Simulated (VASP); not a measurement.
# GdO (F-43m) in VASP: single point with PBE-based screened hybrid with 25 % exact exchange

Aim: the single point of GdO with PBE-based screened hybrid with 25 % exact exchange.

All numbers are computed with VASP 6.6.1; they aren't measurements. Logs are shortened: lines on timing, memory, paths and dates and some standing lists are left out, and cuts for length are marked.

### 1 The cell of the first run

It takes space group F-43m (No. 216, cubic). The conventional cell has a = 5.362 Å, b = 5.362 Å, c = 5.362 Å, α = 90.00°, β = 90.00°, γ = 90.00°. Within 3.1 Å of Gd (site symmetry -43m) lie 4 O at 2.32 Å. O (site symmetry -43m) has 4 Gd at 2.32 Å within 3.1 Å.

### 2 Single point, PBE-based screened hybrid with 25 % exact exchange, collinear spin, ferromagnetic start

Contents of POSCAR:

```
GdO
1.0
    0.0000000000      2.6812385297      2.6812385297
    2.6812385297      0.0000000000      2.6812385297
    2.6812385297      2.6812385297      0.0000000000
Gd O
1 1
Direct
    0.0000000000      0.0000000000      0.0000000000
    0.2500000000      0.2500000000      0.2500000000
```

Contents of INCAR.step1:

```
SYSTEM = GdO
  PREC = Accurate
  ENCUT = 520
  EDIFF = 1E-5
  ISMEAR = -1
  SIGMA = 0.05
  LREAL = .FALSE.
  LASPH = .TRUE.
  NELM = 150
  ALGO = Normal
  ISIF = 2
  LWAVE = .TRUE.
  ISPIN = 2
  MAGMOM = 7 0
  LORBIT = 11
  LMAXMIX = 6
  GGA = PE
  NBANDS = 23
  KPAR = 4
```

Contents of INCAR.step2:

```
SYSTEM = GdO
  PREC = Accurate
  ENCUT = 520
  EDIFF = 1E-7
  ISMEAR = -1
  SIGMA = 0.05
  LREAL = .FALSE.
  LASPH = .TRUE.
  NELM = 150
  ALGO = Normal
  ISIF = 2
  LWAVE = .FALSE.
  LCHARG = .TRUE.
  ISPIN = 2
  MAGMOM = 7 0
  LORBIT = 11
  LMAXMIX = 6
  GGA = PE
  LHFCALC = .TRUE.
  AEXX = 0.25
  HFSCREEN = 0.3
  PRECFOCK = Normal
  LVHAR = .TRUE.
  ISTART = 1
  NBANDS = 23
  KPAR = 4
```

Contents of KPOINTS:

```
Automatic mesh
0
G
  5 5 5
  0 0 0
```

Potentials or basis: VASP PAW PBE potentials, release 64 (Gd, O).

On the command line:

```bash
$ cat potpaw_PBE.64/Gd/POTCAR potpaw_PBE.64/O/POTCAR > POTCAR
$ cp INCAR.step1 INCAR
$ mpirun -np 4 vasp_std > vasp.out
$ cp INCAR.step2 INCAR
$ mpirun -np 4 vasp_std > vasp.out
```

OUTCAR:

```text
SYSTEM = GdO
   PREC = Accurate
   ENCUT = 520
   EDIFF = 1E-7
   ISMEAR = -1
   LREAL = .FALSE.
   LASPH = .TRUE.
   NELM = 150
   ISIF = 2
   ISPIN = 2
   LORBIT = 11
   GGA = PE
   LHFCALC = .TRUE.
   AEXX = 0.25
   HFSCREEN = 0.3
   PRECFOCK = Normal
   ISTART = 1

 ion  position               nearest neighbor table
   1  0.000  0.000  0.000-   2 2.32   2 2.32   2 2.32   2 2.32
   2  0.250  0.250  0.250-   1 2.32   1 2.32   1 2.32   1 2.32

  LATTYP: Found a face centered cubic cell.
 ALAT       =     5.3624770594

  Lattice vectors:

 A1 = (   0.0000000000,   2.6812385297,   2.6812385297)
 A2 = (   2.6812385297,   0.0000000000,   2.6812385297)
 A3 = (   2.6812385297,   2.6812385297,   0.0000000000)

Analysis of symmetry for initial positions (statically):
=====================================================================
 Subroutine PRICEL returns:
 Original cell was already a primitive cell.

 Routine SETGRP: Setting up the symmetry group for a
 face centered cubic supercell.

 Subroutine GETGRP returns: Found 24 space group operations
 (whereof 24 operations were pure point group operations)
 out of a pool of 48 trial point group operations.

The static configuration has the point symmetry T_d .

Analysis of symmetry for dynamics (positions and initial velocities):
=====================================================================
 Subroutine PRICEL returns:
 Original cell was already a primitive cell.

 Routine SETGRP: Setting up the symmetry group for a
 face centered cubic supercell.

 Subroutine GETGRP returns: Found 24 space group operations
 (whereof 24 operations were pure point group operations)
 out of a pool of 48 trial point group operations.

The dynamic configuration has the point symmetry T_d .

Analysis of structural, dynamic, and magnetic symmetry:
=====================================================================
 Subroutine PRICEL returns:
 Original cell was already a primitive cell.

 Routine SETGRP: Setting up the symmetry group for a
 face centered cubic supercell.

 Subroutine GETGRP returns: Found 24 space group operations
 (whereof 24 operations were pure point group operations)
 out of a pool of 48 trial point group operations.

The overall configuration has the point symmetry T_d .

 Subroutine INISYM returns: Found 24 space group operations
 (whereof 24 operations are pure point group operations),
 and found     1 'primitive' translations

----------------------------------------------------------------------------------------

                                     Primitive cell

  volume of cell :      38.5511

  direct lattice vectors                    reciprocal lattice vectors
     0.000000000  2.681238530  2.681238530    -0.186480984  0.186480984  0.186480984
     2.681238530  0.000000000  2.681238530     0.186480984 -0.186480984  0.186480984
     2.681238530  2.681238530  0.000000000     0.186480984  0.186480984 -0.186480984

  length of vectors
     3.791843893  3.791843893  3.791843893     0.322994539  0.322994539  0.322994539

  position of ions in fractional coordinates (direct lattice)
     0.000000000  0.000000000  0.000000000
     0.250000000  0.250000000  0.250000000

  ion indices of the primitive-cell ions
   primitive index   ion index
                 1           1
                 2           2

----------------------------------------------------------------------------------------

 KPOINTS: Automatic mesh

Automatic generation of k-mesh.
 Grid dimensions read from file:
 generate k-points for:    5    5    5

 Generating k-lattice:

  Cartesian coordinates                     Fractional coordinates (reciprocal lattice)
    -0.037296197  0.037296197  0.037296197     0.200000000  0.000000000  0.000000000
     0.037296197 -0.037296197  0.037296197     0.000000000  0.200000000  0.000000000
     0.037296197  0.037296197 -0.037296197     0.000000000  0.000000000  0.200000000

  Length of vectors
     0.064598908  0.064598908  0.064598908

  Shift w.r.t. Gamma in fractional coordinates (k-lattice)
     0.000000000  0.000000000  0.000000000

 Subroutine IBZKPT returns following result:
 ===========================================

 Found     10 irreducible k-points:

 Following reciprocal coordinates:
            Coordinates               Weight
  0.000000  0.000000  0.000000      1.000000
  0.200000  0.000000  0.000000      8.000000
  0.400000  0.000000  0.000000      8.000000
  0.200000  0.200000  0.000000      6.000000
  0.400000  0.200000  0.000000     24.000000
 -0.400000  0.200000  0.000000     24.000000
 -0.200000  0.200000  0.000000     12.000000
  0.400000  0.400000  0.000000      6.000000
 -0.400000  0.400000  0.000000     12.000000
 -0.400000  0.400000  0.200000     24.000000
   k-points           NKPTS =     10   k-points in BZ     NKDIM =    125   number of bands    NBANDS=     23
   number of dos      NEDOS =    301   number of ions     NIONS =      2
   total plane-waves  NPLWV =  21952
   dimension x,y,z NGX =    28 NGY =   28 NGZ =   28
   dimension x,y,z NGXF=    56 NGYF=   56 NGZF=   56
   ions per type =               1   1
   NGX,Y,Z   is equivalent  to a cutoff of  12.28, 12.28, 12.28 a.u.
   NGXF,Y,Z  is equivalent  to a cutoff of  24.55, 24.55, 24.55 a.u.
 SYSTEM =  GdO
   PREC   = accura    normal or accurate (medium, high low for compatibility)
   ISTART =      1    job   : 0-new  1-cont  2-samecut
   ICHARG =      0    charge: 1-file 2-atom 10-const
   ISPIN  =      2    spin polarized calculation?
   LNONCOLLINEAR =      F non collinear calculations
   LSORBIT =      F    spin-orbit coupling
   LASPH  =      T    aspherical Exc in radial PAW
   ENCUT  =  520.0 eV  38.22 Ry    6.18 a.u.   7.05  7.05  7.05*2*pi/ulx,y,z
   NELM   =    150;   NELMIN=  2; NELMDL=  0     # of ELM steps
   EDIFF  = 0.1E-06   stopping-criterion for ELM
   LREAL  =      F    real-space projection
   EDIFFG = 0.1E-05   stopping-criterion for IOM
   NSW    =      0    number of steps for IOM
   IBRION =     -1    ionic relax: 0-MD 1-quasi-New 2-CG
   NFREE  =      0    steps in history (QN), initial steepest desc. (CG)
   ISIF   =      2    stress and relaxation
   ISYM   =      3    0-nonsym 1-usesym 2-fastsym
   POTIM  = 0.5000    time-step for ionic-motion
   TEBEG  =    0.0;   TEEND  =   0.0 temperature during run
   PSTRESS=    0.0 pullay stress
   NELECT =      24.0000    total number of electrons
   NUPDOWN=      -1.0000    fix difference up-down
   EMIN   =  10.00;   EMAX   =-10.00  energy-range for DOS
   EFERMI =   0.00;   METHOD = LEGACY
   ISMEAR =    -1;   SIGMA  =   0.05  broadening in eV -4-tet -1-fermi 0-gaus
   EFERMI_NEDOS =   21; number of points for ismear=-14 and -15
   IALGO  =     38    algorithm
   IMIX   =      1    mixing-type and parameters
     AMIX     =   0.40;   BMIX     =  1.00
     AMIX_MAG =   1.60;   BMIX_MAG =  1.00
  volume/ion in A,a.u.               =      19.28       130.08
  Fermi-wavevector in a.u.,A,eV,Ry     =   1.397869  2.641589 26.586296  1.954038
  Thomas-Fermi vector in A             =   2.521083
   LORBIT       =     11    0 simple, 1 ext, 2 COOP (PROOUT), +10 PAW based schemes
   GGA     = PE    functional components
   LHFCALC =     T    Hartree Fock is set to
   PRECFOCK=normal    Normal, Fast or Accurate (Low or Medium for compatibility)
   ENCUT4O =  -1.0   cutoff for four orbital integrals eV
   NKREDX  =     1    reduce k-point grid by
   NKREDY  =     1    reduce k-point grid by
   NKREDZ  =     1    reduce k-point grid by
   AEXX    =    0.2500 exact exchange contribution
   HFSCREEN=    0.3000 screening length (either q_TF or 0.3 A-1)
   HFSCREENC=   0.3000 screening length for correlation (either q_TF or 0.3 A-1)
   ENCUTFOCK=  -1.0 apply spherical cutoff to Coloumb kernel
   IVDW    =     0    specifies the selected vdW correction
   LEPSILON=     F    determine dielectric tensor
   LRPA    =     F    only Hartree local field effects (RPA)
 spin polarized calculation
  energy-cutoff  :      520.00
  volume of cell :       38.55
 maximum number of plane-waves:      1047
  NGX = 24; NGY = 24; NGZ = 24

 number of electron      23.9999997 magnetization       7.9835718

 Free energy of the ion-electron system (eV)
  ---------------------------------------------------
  ext. energy  EPLUGINS =         0.00000000
  ---------------------------------------------------
  free energy    TOTEN  =       -35.28406397 eV

  energy without entropy =      -35.28264473  energy(sigma->0) =      -35.28335435

 E-fermi :   4.1266     XC(G=0):  -8.5700

 val. band max:        4.0226296542   @ k =   0.4000   0.0000   0.0000
 cond. band min:       4.5131001986   @ k =   0.2000   0.0000   0.0000
 fundamental gap:      0.4904705444
 Fermi energy:         4.1266389554

 spin component 1

 k-point     1 :       0.0000    0.0000    0.0000
  band No.  band energies     occupation
      1     -44.6604      1.00000
      2     -20.6035      1.00000
      3     -20.6035      1.00000
      4     -20.6035      1.00000
      5     -17.6764      1.00000
      6      -4.2779      1.00000
[... 15 lines left out ...]
     22      15.8056      0.00000
     23      16.4483      0.00000

 k-point     2 :       0.2000    0.0000    0.0000
  band No.  band energies     occupation
      1     -44.6438      1.00000
      2     -21.0869      1.00000
      3     -20.6357      1.00000
      4     -20.6357      1.00000
      5     -17.2443      1.00000
      6      -4.2662      1.00000
[... 15 lines left out ...]
     22      13.3335      0.00000
     23      17.2177      0.00000
[... 180 lines left out ...]
     22      13.3583      0.00000
     23      14.3174      0.00000

 k-point    10 :      -0.4000    0.4000    0.2000
  band No.  band energies     occupation
      1     -44.6002      1.00000
      2     -21.7391      1.00000
      3     -20.9657      1.00000
      4     -20.8036      1.00000
      5     -16.4232      1.00000
      6      -4.3648      1.00000
[... 15 lines left out ...]
     22      13.5436      0.00000
     23      14.8617      0.00000
 Fermi energy:         4.1266389554

 spin component 2

 k-point     1 :       0.0000    0.0000    0.0000
  band No.  band energies     occupation
      1     -41.1337      1.00000
      2     -17.9136      1.00000
      3     -17.9136      1.00000
      4     -17.9136      1.00000
      5     -17.5119      1.00000
      6      -2.3209      1.00000
[... 15 lines left out ...]
     22      17.5246      0.00000
     23      17.5293      0.00000

 k-point     2 :       0.2000    0.0000    0.0000
  band No.  band energies     occupation
      1     -41.1124      1.00000
      2     -19.0019      1.00000
      3     -17.9549      1.00000
      4     -17.9549      1.00000
      5     -16.5017      1.00000
      6      -2.3203      1.00000
[... 15 lines left out ...]
     22      14.7265      0.00000
     23      18.3657      0.00000
[... 180 lines left out ...]
     22      14.8942      0.00000
     23      15.7470      0.00000

 k-point    10 :      -0.4000    0.4000    0.2000
  band No.  band energies     occupation
      1     -41.0562      1.00000
      2     -19.9764      1.00000
      3     -18.3363      1.00000
      4     -18.1689      1.00000
      5     -15.3668      1.00000
      6      -2.2318      1.00000
[... 15 lines left out ...]
     22      14.9685      0.00000
     23      16.4501      0.00000

------------------------ aborting loop because EDIFF is reached ----------------------------------------

  FORCE on cell =-STRESS in cart. coord.  units (eV):
  Direction    XX          YY          ZZ          XY          YZ          ZX
  --------------------------------------------------------------------------------------
  -------------------------------------------------------------------------------------
  Total        0.0373760      0.0373760      0.0373760     -0.0000000     -0.0000000      0.0000000
  in kB        1.5533434      1.5533434      1.5533434     -0.0000000     -0.0000000      0.0000000
  external PRESSURE =       1.5533434 kB  Pullay stress =       0.0000000 kB

 VOLUME and BASIS-vectors are now :
 -----------------------------------------------------------------------------
  energy-cutoff  :      520.00
  volume of cell :       38.55
      direct lattice vectors                 reciprocal lattice vectors
     0.000000000  2.681238530  2.681238530    -0.186480984  0.186480984  0.186480984
     2.681238530  0.000000000  2.681238530     0.186480984 -0.186480984  0.186480984
     2.681238530  2.681238530  0.000000000     0.186480984  0.186480984 -0.186480984

 POSITION                                       TOTAL-FORCE (eV/Angst)
 -----------------------------------------------------------------------------------
      0.00000      0.00000      0.00000         0.000000      0.000000      0.000000
      1.34062      1.34062      1.34062        -0.000000     -0.000000     -0.000000
 -----------------------------------------------------------------------------------
    total drift:                               -0.000003     -0.000005     -0.000003

  FREE ENERGIE OF THE ION-ELECTRON SYSTEM (eV)
  ---------------------------------------------------
  free  energy   TOTEN  =       -35.2840639680 eV

  energy  without entropy=      -35.2826447272  energy(sigma->0) =      -35.28335435

 total charge

# of ion       s       p       d       f       tot
--------------------------------------------------
    1        2.032   5.669   0.482   6.978  15.161
    2        1.571   3.479   0.000   0.000   5.050
--------------------------------------------------
tot          3.603   9.148   0.482   6.978  20.211

 magnetization (x)

# of ion       s       p       d       f       tot
--------------------------------------------------
    1        0.007  -0.040   0.195   6.912   7.074
    2        0.007   0.017   0.000   0.000   0.024
--------------------------------------------------
tot          0.014  -0.023   0.195   6.912   7.098
```

Run time: 28 min. Hardware: 4 MPI ranks of Oxide Virtual Turin-like, shared host; peak memory 0.27 GiB.

Results:

```
Free energy                                           : -35.2841 eV
Pressure                                              : 0.2 GPa
Band gap on the k mesh                                : zero (filled and empty bands overlap)
Net moment                                            : 7.98 μB per cell
Site moments                                          : Gd +7.07; O +0.02 μB
Valence electrons inside the program's atomic spheres : Gd 15.16; O 5.05
```

Caveat: the k points lie up to 0.41 Å⁻¹ apart, too coarse for converged energies and pressures of a metal; the PAW data sets were made with another functional, which shifts forces and pressure a little; spin-orbit coupling is left out, which moves the levels of the heavy elements; a cell with one magnetic atom can't hold antiferromagnetic order, which such compounds often take.

The gap in the log of VASP goes by the Fermi energy; the results here count the filled bands.